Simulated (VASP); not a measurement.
# MgPH6NO5 (Pmn2_1) in VASP: single point with PBEsol

Aim: the single point of MgPH6NO5 with PBEsol.

All numbers are computed with VASP 6.6.1; they aren't measurements. Logs are shortened: lines on timing, memory, paths and dates and some standing lists are left out, and cuts for length are marked.

## Step 1: The cell of the first run

The structure is orthorhombic, space group Pmn2_1 (No. 31). The conventional cell has a = 5.586 Å, b = 8.879 Å, c = 4.731 Å, α = 90.00°, β = 90.00°, γ = 90.00°. Mg (site symmetry m) has 6 O at 2.02 to 2.20 Å and 4 H at 2.63 to 2.75 Å and 1 P at 2.78 Å within 2.8 Å. H (site symmetry m) has 1 N at 1.06 Å within 1.4 Å. H (site symmetry m) has 1 N at 1.06 Å within 1.4 Å. H (site symmetry 1) has 1 N at 1.04 Å within 1.4 Å. Within 1.3 Å of H (site symmetry 1) lie 1 O at 0.99 Å. Within 2.0 Å of P (site symmetry m) lie 4 O at 1.52 to 1.57 Å. N (site symmetry m) has 4 H at 1.04 to 1.06 Å within 1.4 Å. O (site symmetry m) has 1 P at 1.52 Å and 1 Mg at 2.02 Å within 2.1 Å.

## Step 2: Single point, PBEsol

The input, INCAR:

```
SYSTEM = MgPH6NO5
PREC     = Accurate       ! precision mode
ENCUT    = 520            ! plane-wave cutoff, eV
EDIFF    = 1E-7           ! SCF threshold, eV
ISMEAR   = 0              ! smearing method
SIGMA    = 0.02           ! smearing width, eV
LREAL    = Auto         
LASPH    = .TRUE.         ! aspherical terms in the spheres
NELM     = 60             ! most SCF steps
ALGO     = Normal         ! electronic algorithm
ISIF     = 2              ! what is computed and relaxed
LWAVE    = .FALSE.        ! write WAVECAR
LCHARG   = .FALSE.        ! write CHGCAR
GGA      = PS             ! functional
NBANDS   = 68             ! bands
```

The input, KPOINTS:

```
regular mesh
0
G
  4 4 6
  0 0 0
```

The input, POSCAR:

```
MgPH6NO5
1.0
    5.5855460360      0.0000000000      0.0000000000
    0.0000000000      8.8792578513      0.0000000000
    0.0000000000      0.0000000000      4.7309695705
Mg H P N O
2 12 2 2 10
Direct
    0.0000000000      0.9774132054      0.0199380837
    0.5000000000      0.0225867946      0.5199380837
    0.0000000000      0.4550733798      0.3294428242
    0.5000000000      0.5449266202      0.8294428242
    0.0000000000      0.4505849918      0.9610554821
    0.5000000000      0.5494150082      0.4610554821
    0.1537254882      0.5874965535      0.1382781720
    0.3462745118      0.4125034465      0.6382781720
    0.8462745118      0.5874965535      0.1382781720
    0.6537254882      0.4125034465      0.6382781720
    0.1402019042      0.8143193071      0.5862714035
    0.3597980958      0.1856806929      0.0862714035
    0.8597980958      0.8143193071      0.5862714035
    0.6402019042      0.1856806929      0.0862714035
    0.0000000000      0.1910735247      0.5897705349
    0.5000000000      0.8089264753      0.0897705349
    0.0000000000      0.5212151688      0.1422471007
    0.5000000000      0.4787848312      0.6422471007
    0.0000000000      0.1608349114      0.2727614287
    0.5000000000      0.8391650886      0.7727614287
    0.0000000000      0.3637827686      0.6426417606
    0.5000000000      0.6362172314      0.1426417606
    0.2208007054      0.1163459911      0.7377351902
    0.2791992946      0.8836540089      0.2377351902
    0.7791992946      0.1163459911      0.7377351902
    0.7208007054      0.8836540089      0.2377351902
    0.0000000000      0.8031056089      0.7130732538
    0.5000000000      0.1968943911      0.2130732538
```

Potentials or basis: VASP PAW PBE potentials, release 64 (Mg, H, P, N, O).

Run with:

```sh
> cat potpaw_PBE.64/Mg/POTCAR potpaw_PBE.64/H/POTCAR potpaw_PBE.64/P/POTCAR potpaw_PBE.64/N/POTCAR potpaw_PBE.64/O/POTCAR > POTCAR
> mpirun -np 1 vasp_std > vasp.out
```

OUTCAR:

```text
SYSTEM = MgPH6NO5
   PREC = Accurate
   ENCUT = 520
   EDIFF = 1E-7
   ISMEAR = 0
   LREAL = Auto
   LASPH = .TRUE.
   NELM = 60
   ISIF = 2
   GGA = PS

 ion  position               nearest neighbor table
   1  0.000  0.977  0.020-  19 2.02  24 2.05  26 2.05  27 2.12  23 2.20  25 2.20  15 2.78  16 3.19
                            16 3.19  15 3.30
   2  0.500  0.023  0.520-  20 2.02  23 2.05  25 2.05  28 2.12  26 2.20  24 2.20  16 2.78  15 3.19
                            15 3.19  16 3.30
   3  0.000  0.455  0.329-  17 1.06
   4  0.500  0.545  0.829-  18 1.06
   5  0.000  0.451  0.961-  17 1.06
   6  0.500  0.549  0.461-  18 1.06
   7  0.154  0.587  0.138-  17 1.04
   8  0.346  0.413  0.638-  18 1.04
   9  0.846  0.587  0.138-  17 1.04
  10  0.654  0.413  0.638-  18 1.04
  11  0.140  0.814  0.586-  27 0.99
  12  0.360  0.186  0.086-  28 0.99
  13  0.860  0.814  0.586-  27 0.99
  14  0.640  0.186  0.086-  28 0.99
  15  0.000  0.191  0.590-  19 1.52  21 1.55  23 1.57  25 1.57   1 2.78   2 3.19   2 3.19   1 3.30

  16  0.500  0.809  0.090-  20 1.52  22 1.55  24 1.57  26 1.57   2 2.78   1 3.19   1 3.19   2 3.30

  17  0.000  0.521  0.142-   7 1.04   9 1.04   5 1.06   3 1.06
  18  0.500  0.479  0.642-   8 1.04  10 1.04   6 1.06   4 1.06
  19  0.000  0.161  0.273-  15 1.52   1 2.02
  20  0.500  0.839  0.773-  16 1.52   2 2.02
  21  0.000  0.364  0.643-  15 1.55
  22  0.500  0.636  0.143-  16 1.55
  23  0.221  0.116  0.738-  15 1.57   2 2.05   1 2.20
  24  0.279  0.884  0.238-  16 1.57   1 2.05   2 2.20
  25  0.779  0.116  0.738-  15 1.57   2 2.05   1 2.20
  26  0.721  0.884  0.238-  16 1.57   1 2.05   2 2.20
  27  0.000  0.803  0.713-  11 0.99  13 0.99   1 2.12
  28  0.500  0.197  0.213-  12 0.99  14 0.99   2 2.12

  LATTYP: Found a simple orthorhombic cell.
 ALAT       =     4.7309695705
 B/A-ratio  =     1.1806345301
 C/A-ratio  =     1.8768368130

  Lattice vectors:

 A1 = (   0.0000000000,   0.0000000000,   4.7309695705)
 A2 = (   5.5855460360,   0.0000000000,   0.0000000000)
 A3 = (   0.0000000000,   8.8792578513,   0.0000000000)

Analysis of symmetry for initial positions (statically):
=====================================================================
 Subroutine PRICEL returns:
 Original cell was already a primitive cell.

 Routine SETGRP: Setting up the symmetry group for a
 simple orthorhombic supercell.

 Subroutine GETGRP returns: Found  4 space group operations
 (whereof  2 operations were pure point group operations)
 out of a pool of  8 trial point group operations.

The static configuration has the point symmetry C_1h.
 The point group associated with its full space group is C_2v.

Analysis of symmetry for dynamics (positions and initial velocities):
=====================================================================
 Subroutine PRICEL returns:
 Original cell was already a primitive cell.

 Routine SETGRP: Setting up the symmetry group for a
 simple orthorhombic supercell.

 Subroutine GETGRP returns: Found  4 space group operations
 (whereof  2 operations were pure point group operations)
 out of a pool of  8 trial point group operations.

The dynamic configuration has the point symmetry C_1h.
 The point group associated with its full space group is C_2v.

 Subroutine INISYM returns: Found  4 space group operations
 (whereof  2 operations are pure point group operations),
 and found     1 'primitive' translations

----------------------------------------------------------------------------------------

                                     Primitive cell

  volume of cell :     234.6348

  direct lattice vectors                    reciprocal lattice vectors
     5.585546036  0.000000000  0.000000000     0.179033526  0.000000000  0.000000000
     0.000000000  8.879257851  0.000000000     0.000000000  0.112622025  0.000000000
     0.000000000  0.000000000  4.730969571     0.000000000  0.000000000  0.211373163

  length of vectors
     5.585546036  8.879257851  4.730969571     0.179033526  0.112622025  0.211373163

  position of ions in fractional coordinates (direct lattice)
     0.000000000  0.977413205  0.019938084
     0.500000000  0.022586795  0.519938084
     0.000000000  0.455073380  0.329442824
     0.500000000  0.544926620  0.829442824
     0.000000000  0.450584992  0.961055482
     0.500000000  0.549415008  0.461055482
[... 20 lines left out ...]
     0.000000000  0.803105609  0.713073254
     0.500000000  0.196894391  0.213073254

  ion indices of the primitive-cell ions
   primitive index   ion index
                 1           1
                 2           2
                 3           3
                 4           4
                 5           5
                 6           6
[... 20 lines left out ...]
                27          27
                28          28

----------------------------------------------------------------------------------------

 KPOINTS: regular mesh

Automatic generation of k-mesh.
 Grid dimensions read from file:
 generate k-points for:    4    4    6

 Generating k-lattice:

  Cartesian coordinates                     Fractional coordinates (reciprocal lattice)
     0.044758381  0.000000000  0.000000000     0.250000000  0.000000000  0.000000000
     0.000000000  0.028155506  0.000000000     0.000000000  0.250000000  0.000000000
     0.000000000  0.000000000  0.035228860     0.000000000  0.000000000  0.166666667

  Length of vectors
     0.044758381  0.028155506  0.035228860

  Shift w.r.t. Gamma in fractional coordinates (k-lattice)
     0.000000000  0.000000000  0.000000000

 Subroutine IBZKPT returns following result:
 ===========================================

 Found     36 irreducible k-points:

 Following reciprocal coordinates:
            Coordinates               Weight
  0.000000  0.000000  0.000000      1.000000
  0.250000  0.000000  0.000000      2.000000
  0.500000  0.000000  0.000000      1.000000
  0.000000  0.250000  0.000000      2.000000
  0.250000  0.250000  0.000000      4.000000
  0.500000  0.250000  0.000000      2.000000
[... 16 lines left out ...]
  0.250000  0.250000  0.333333      8.000000
  0.500000  0.250000  0.333333      4.000000
 [... further k-points ...]
   k-points           NKPTS =     36   k-points in BZ     NKDIM =     36   number of bands    NBANDS=     68
   number of dos      NEDOS =    301   number of ions     NIONS =     28
   total plane-waves  NPLWV = 105840
   dimension x,y,z NGX =    42 NGY =   70 NGZ =   36
   dimension x,y,z NGXF=    84 NGYF=  140 NGZF=   72
   ions per type =               2  12   2   2  10
   NGX,Y,Z   is equivalent  to a cutoff of  12.50, 13.11, 12.65 a.u.
   NGXF,Y,Z  is equivalent  to a cutoff of  25.00, 26.21, 25.30 a.u.
 SYSTEM =  MgPH6NO5
   PREC   = accura    normal or accurate (medium, high low for compatibility)
   ISTART =      0    job   : 0-new  1-cont  2-samecut
   ICHARG =      2    charge: 1-file 2-atom 10-const
   ISPIN  =      1    spin polarized calculation?
   LNONCOLLINEAR =      F non collinear calculations
   LSORBIT =      F    spin-orbit coupling
   LASPH  =      T    aspherical Exc in radial PAW
   ENCUT  =  520.0 eV  38.22 Ry    6.18 a.u.  10.39 16.51  8.80*2*pi/ulx,y,z
   NELM   =     60;   NELMIN=  2; NELMDL= -5     # of ELM steps
   EDIFF  = 0.1E-06   stopping-criterion for ELM
   LREAL  =      T    real-space projection
   EDIFFG = 0.1E-05   stopping-criterion for IOM
   NSW    =      0    number of steps for IOM
   IBRION =     -1    ionic relax: 0-MD 1-quasi-New 2-CG
   NFREE  =      0    steps in history (QN), initial steepest desc. (CG)
   ISIF   =      2    stress and relaxation
   ISYM   =      2    0-nonsym 1-usesym 2-fastsym
   POTIM  = 0.5000    time-step for ionic-motion
   TEBEG  =    0.0;   TEEND  =   0.0 temperature during run
   PSTRESS=    0.0 pullay stress
   NELECT =      96.0000    total number of electrons
   NUPDOWN=      -1.0000    fix difference up-down
   EMIN   =  10.00;   EMAX   =-10.00  energy-range for DOS
   EFERMI =   0.00;   METHOD = LEGACY
   ISMEAR =     0;   SIGMA  =   0.02  broadening in eV -4-tet -1-fermi 0-gaus
   EFERMI_NEDOS =   21; number of points for ismear=-14 and -15
   IALGO  =     38    algorithm
   IMIX   =      4    mixing-type and parameters
     AMIX     =   0.40;   BMIX     =  1.00
     AMIX_MAG =   1.60;   BMIX_MAG =  1.00
  volume/ion in A,a.u.               =       8.38        56.55
  Fermi-wavevector in a.u.,A,eV,Ry     =   1.215349  2.296677 20.096808  1.477074
  Thomas-Fermi vector in A             =   2.350739
   LORBIT       =      0    0 simple, 1 ext, 2 COOP (PROOUT), +10 PAW based schemes
   GGA     = PS    functional components
   LHFCALC =     F    Hartree Fock is set to
   AEXX    =    0.0000 exact exchange contribution
   IVDW    =     0    specifies the selected vdW correction
   LEPSILON=     F    determine dielectric tensor
   LRPA    =     F    only Hartree local field effects (RPA)
 non-spin polarized calculation
 Gauss-broadening in eV      SIGMA  =   0.02
  energy-cutoff  :      520.00
  volume of cell :      234.63
 maximum number of plane-waves:      6353
 NGX is ok and might be reduce to    42
   NGX = 21   NGY = 33   NGZ = 17

 number of electron      95.9999983 magnetization

 Free energy of the ion-electron system (eV)
  ---------------------------------------------------
  ext. energy  EPLUGINS =         0.00000000
  ---------------------------------------------------
  free energy    TOTEN  =      -166.77951245 eV

  energy without entropy =     -166.77951245  energy(sigma->0) =     -166.77951245

 E-fermi :   0.5906     XC(G=0):  -9.4430

 val. band max:        0.4156087590   @ k =   0.0000   0.5000   0.5000
 cond. band min:       5.4573223438   @ k =   0.0000   0.0000   0.0000
 fundamental gap:      5.0417135848
 Fermi energy:         0.5906219098

 k-point     1 :       0.0000    0.0000    0.0000
  band No.  band energies     occupation
      1     -19.6130      2.00000
      2     -19.3965      2.00000
      3     -18.4272      2.00000
      4     -18.3786      2.00000
      5     -17.3448      2.00000
      6     -16.9623      2.00000
[... 52 lines left out ...]
     59      10.3953      0.00000
     60      10.5031      0.00000

 k-point     2 :       0.2500    0.0000    0.0000
  band No.  band energies     occupation
      1     -19.5507      2.00000
      2     -19.3874      2.00000
      3     -18.4760      2.00000
      4     -18.4291      2.00000
      5     -17.2830      2.00000
      6     -16.9992      2.00000
[... 1375 lines left out ...]
     59      10.2315      0.00000
     60      10.3329      0.00000

 k-point    24 :       0.5000    0.2500    0.3333
  band No.  band energies     occupation
      1     -19.3450      2.00000
      2     -19.3449      2.00000
      3     -18.4784      2.00000
      4     -18.4781      2.00000
      5     -17.0273      2.00000
      6     -17.0212      2.00000
[... 52 lines left out ...]
     59      10.5070      0.00000
     60      10.5473      0.00000

 [... further k-points ...]

 [bands above 60 left out]

------------------------ aborting loop because EDIFF is reached ----------------------------------------

  FORCE on cell =-STRESS in cart. coord.  units (eV):
  Direction    XX          YY          ZZ          XY          YZ          ZX
  --------------------------------------------------------------------------------------
  -------------------------------------------------------------------------------------
  Total       -0.0827390     -0.4344639     -0.3968430      0.0000000      0.0000000      0.0000000
  in kB       -0.5649739     -2.9666874     -2.7097975      0.0000000      0.0000000      0.0000000
  external PRESSURE =      -2.0804863 kB  Pullay stress =       0.0000000 kB

 VOLUME and BASIS-vectors are now :
 -----------------------------------------------------------------------------
  energy-cutoff  :      520.00
  volume of cell :      234.63
      direct lattice vectors                 reciprocal lattice vectors
     5.585546036  0.000000000  0.000000000     0.179033526  0.000000000  0.000000000
     0.000000000  8.879257851  0.000000000     0.000000000  0.112622025  0.000000000
     0.000000000  0.000000000  4.730969571     0.000000000  0.000000000  0.211373163

 POSITION                                       TOTAL-FORCE (eV/Angst)
 -----------------------------------------------------------------------------------
      0.00000      8.67870      0.09433         0.000000     -0.006504      0.011323
      2.79277      0.20055      2.45981         0.000000      0.006504      0.011323
      0.00000      4.04071      1.55858         0.000000     -0.004387      0.012893
      2.79277      4.83854      3.92407         0.000000      0.004387      0.012893
      0.00000      4.00086      4.54672         0.000000     -0.007532     -0.016322
      2.79277      4.87840      2.18124         0.000000      0.007532     -0.016322
[... 20 lines left out ...]
      0.00000      7.13098      3.37353         0.000000      0.024868      0.091154
      2.79277      1.74828      1.00804         0.000000     -0.024868      0.091154
 -----------------------------------------------------------------------------------
    total drift:                                0.000000     -0.000000     -0.002914

  FREE ENERGIE OF THE ION-ELECTRON SYSTEM (eV)
  ---------------------------------------------------
  free  energy   TOTEN  =      -166.7795124548 eV

  energy  without entropy=     -166.7795124548  energy(sigma->0) =     -166.77951245
```

Wall time 27 min (1 thread of Intel Xeon 8259CL, shared host); peak memory 0.55 GiB.

Results:

```
Free energy            : -166.7795 eV
Pressure               : -0.2 GPa
Largest force          : 0.114 eV/Å
Band gap on the k mesh : 5.04 eV (least direct gap 5.10 eV)
```

Forces on the atoms (eV/Å):
```
Mg   0.000 -0.007  0.011
Mg   0.000  0.007  0.011
H    0.000 -0.004  0.013
H    0.000  0.004  0.013
H    0.000 -0.008 -0.016
H    0.000  0.008 -0.016
H    0.007  0.002 -0.001
H   -0.007 -0.002 -0.001
H   -0.007  0.002 -0.001
H    0.007 -0.002 -0.001
H    0.105  0.001 -0.043
H   -0.105 -0.001 -0.043
H   -0.105  0.001 -0.043
H    0.105 -0.001 -0.043
P    0.000  0.016 -0.013
P    0.000 -0.016 -0.013
N    0.000  0.006  0.002
N    0.000 -0.006  0.002
O    0.000 -0.028 -0.034
O    0.000  0.028 -0.034
O    0.000  0.027  0.007
O    0.000 -0.027  0.007
O    0.030 -0.033  0.012
O   -0.030  0.033  0.012
O   -0.030 -0.033  0.012
O    0.030  0.033  0.012
O    0.000  0.025  0.091
O    0.000 -0.025  0.091
```

Stress tensor (GPa, compression positive):
```
-0.06  0.00  0.00
 0.00 -0.30  0.00
 0.00  0.00 -0.27
```

Caveat: the PAW data sets were made with another functional, which shifts forces and pressure a little.
